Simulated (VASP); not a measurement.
HfCo, 2 atoms in the cell. The typed cell holds 2 atoms: a = 3.164 Å, b = 3.164 Å, c = 3.164 Å, α = 90.00°, β = 90.00°, γ = 90.00°. 

| Property | Result |
| --- | --- |
| Program | VASP 6.6.1 |
| Task | single point |
| Functional | PBEsol |
| Dispersion | D3(BJ) |
| Potentials or basis | VASP PAW PBE potentials, release 64 (Hf_pv, Co) |
| Cutoff | 520 eV |
| k mesh | 6 × 6 × 6 |
| Occupations | methfessel-paxton, width 0.02 eV |
| Spin | collinear spin, ferromagnetic start |
| Starting moments | [0.0, 2.5] μB |
| Dipole correction | no |
| Further INCAR settings | ALGO = Normal; EDIFF = 1e-06; NBANDS = 20 |

Potentials or basis: VASP PAW PBE potentials, release 64 (Hf_pv, Co).

The run is started by

```sh
$ cat potpaw_PBE.64/Hf_pv/POTCAR potpaw_PBE.64/Co/POTCAR > POTCAR
$ mpirun -np 1 vasp_std > vasp.out
```

Hardware: 1 thread of Intel Xeon 8259CL, on a shared host.

**Question.** How long does it take, and how much memory?

**Answer.** It took 2.5 min on 1 thread of Intel Xeon 8259CL, with other jobs on the host, peak memory 0.24 GiB. Counts: scf iterations 18, k points 112.
